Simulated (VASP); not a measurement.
Wanted: the native input for a VASP 6.6.1 run.

```
Task                   : single point
Functional             : r2SCAN
Potentials or basis    : VASP PAW PBE potentials, release 64 (Al, O)
Cutoff                 : 660 eV
k mesh                 : 6 × 6 × 6
Occupations            : gaussian, width 0.05 eV
Spin                   : no spin polarisation
Dipole correction      : no
Further INCAR settings : ALGO = Normal; EDIFF = 1e-06; NBANDS = 35
```

The system is Al2O3.

```
Al O
1.0
     2.37957    1.37385    4.33164
    -2.37957    1.37385    4.33164
     0.00000   -2.74769    4.33164
Al O
4 6
Direct
  0.85027 0.85722 0.84477
  0.64808 0.64808 0.64808
  0.14808 0.14808 0.14808
  0.35192 0.35192 0.35192
  0.05639 0.44361 0.75000
  0.75000 0.05639 0.44361
  0.44361 0.75000 0.05639
  0.94361 0.55639 0.25000
  0.25000 0.94361 0.55639
  0.55639 0.25000 0.94361
```

This cell differs from its parent crystal: atom 1 (Al) moved -0.033 Å towards its neighbour atom 8 (O) at 1.856 Å.

The input as run:

POSCAR

```
Al2O3
1.0
    2.3795714516      1.3738462181      4.3316358130
   -2.3795714516      1.3738462181      4.3316358130
    0.0000000000     -2.7476924363      4.3316358130
Al O
4 6
Direct
    0.8502712851      0.8572191189      0.8447739812
    0.6480834301      0.6480834301      0.6480834301
    0.1480834301      0.1480834301      0.1480834301
    0.3519165699      0.3519165699      0.3519165699
    0.0563854984      0.4436145016      0.7500000000
    0.7500000000      0.0563854984      0.4436145016
    0.4436145016      0.7500000000      0.0563854984
    0.9436145016      0.5563854984      0.2500000000
    0.2500000000      0.9436145016      0.5563854984
    0.5563854984      0.2500000000      0.9436145016
```

INCAR.step1

```
PREC = Accurate
ENCUT = 660
ISMEAR = 0
SIGMA = 0.05
LREAL = False
LASPH = True
NELM = 120
NBANDS = 35
GGA = PE
ALGO = Normal
EDIFF = 1E-5
LWAVE = True
LCHARG = False
GGA_COMPAT = False
```

INCAR.step2

```
PREC = Accurate
ENCUT = 660
EDIFF = 1E-6
ISMEAR = 0
SIGMA = 0.05
LREAL = False
LASPH = True
NELM = 120
ALGO = Normal
ISIF = 2
LWAVE = False
LCHARG = False
METAGGA = R2SCAN
LMIXTAU = True
NBANDS = 35
ISTART = 1
GGA_COMPAT = False
```

KPOINTS

```
Automatic mesh
0
Gamma
  6 6 6
```

Potentials or basis: VASP PAW PBE potentials, release 64 (Al, O).

Launch:

```bash
$ cat potpaw_PBE.64/Al/POTCAR potpaw_PBE.64/O/POTCAR > POTCAR
$ cp INCAR.step1 INCAR
$ mpirun -np 1 vasp_std > vasp.out
$ cp INCAR.step2 INCAR
$ mpirun -np 1 vasp_std > vasp.out
```

Results of the run:

The pressure is -0.9 GPa. The largest force is 0.644 eV/Å and the band gap on the k mesh is 7.15 eV.

Caveat: the cell differs from its parent crystal (atom 1 (Al) moved -0.033 Å towards its neighbour atom 8 (O) at 1.856 Å); the PAW data sets were made with another functional, which shifts forces and pressure a little.

It took 25 min on 1 thread of AMD EPYC 9R45 96-Core Processor (Zen 5), with other jobs on the host, peak memory 0.52 GiB.
